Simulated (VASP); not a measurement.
The system is MgAl2C2.

```
Mg Al C
1.0
     3.37700    0.00000    0.00000
    -1.68850    2.92457    0.00000
     0.00000    0.00000    5.81700
Mg Al C
1 2 2
Direct
  0.00000 0.00000 0.00000
  0.33333 0.66667 0.37730
  0.66667 0.33333 0.62270
  0.33333 0.66667 0.73460
  0.66667 0.33333 0.26540
```

| Property | Result |
| --- | --- |
| Program | VASP 6.6.1 |
| Task | relaxation of cell and atoms |
| Functional | LDA |
| Potentials or basis | VASP PAW LDA potentials, release 64 (Mg, Al, C) |
| Cutoff | 600 eV |
| k mesh | 6 × 6 × 4 |
| Occupations | gaussian, width 0.1 eV |
| Spin | no spin polarisation |

At the start: pressure -3.8 GPa; volume 11.49 Å³/atom.

Problem. How do energy, volume and symmetry change on relaxing?

Solution. Over 6 steps the energy falls by 106.2 meV/atom and the volume is 11.06 Å³/atom (-3.8 %); space group P-3m1 (No. 164, to 0.1 Å) before and after.

Step by step:
| step | energy change (eV) | largest force (eV/Å) | pressure (GPa) | volume (Å³) |
| --- | --- | --- | --- | --- |
| 1 | 0.0000 | 3.0127 | -3.83 | 57.45 |
| 2 | -0.5175 | 0.3676 | 1.07 | 55.20 |
| 3 | -0.5175 | 0.3778 | 1.13 | 55.18 |
| 4 | -0.5280 | 0.1042 | -1.14 | 55.76 |
| 5 | -0.5280 | 0.1044 | -1.13 | 55.76 |
| 6 | -0.5310 | 0.0258 | -0.02 | 55.28 |

Final structure:
```yaml
crystal:
  lattice:
    - [3.34540, 0.00000, 0.00000]
    - [-1.67270, 2.89720, 0.00000]
    - [0.00000, 0.00000, 5.70379]
  atoms:
    - { symbol: Mg, position: [0.00000, 0.00000, 0.00000] }
    - { symbol: Al, position: [0.33333, 0.66667, 0.34936] }
    - { symbol: Al, position: [0.66667, 0.33333, 0.65064] }
    - { symbol: C, position: [0.33333, 0.66667, 0.73115] }
    - { symbol: C, position: [0.66667, 0.33333, 0.26885] }
```

Caveat: the relaxation stopped at a loose force limit of 0.05 eV/Å, so its end isn't a converged minimum.

The LDA cell relaxation behind this (5 atoms in its input) needed 84 s (wall time) on one MPI rank of Intel Xeon 8481C. Launch command: `mpirun -np 1 vasp_std > vasp.out`. The host was shared, so the time is rough.
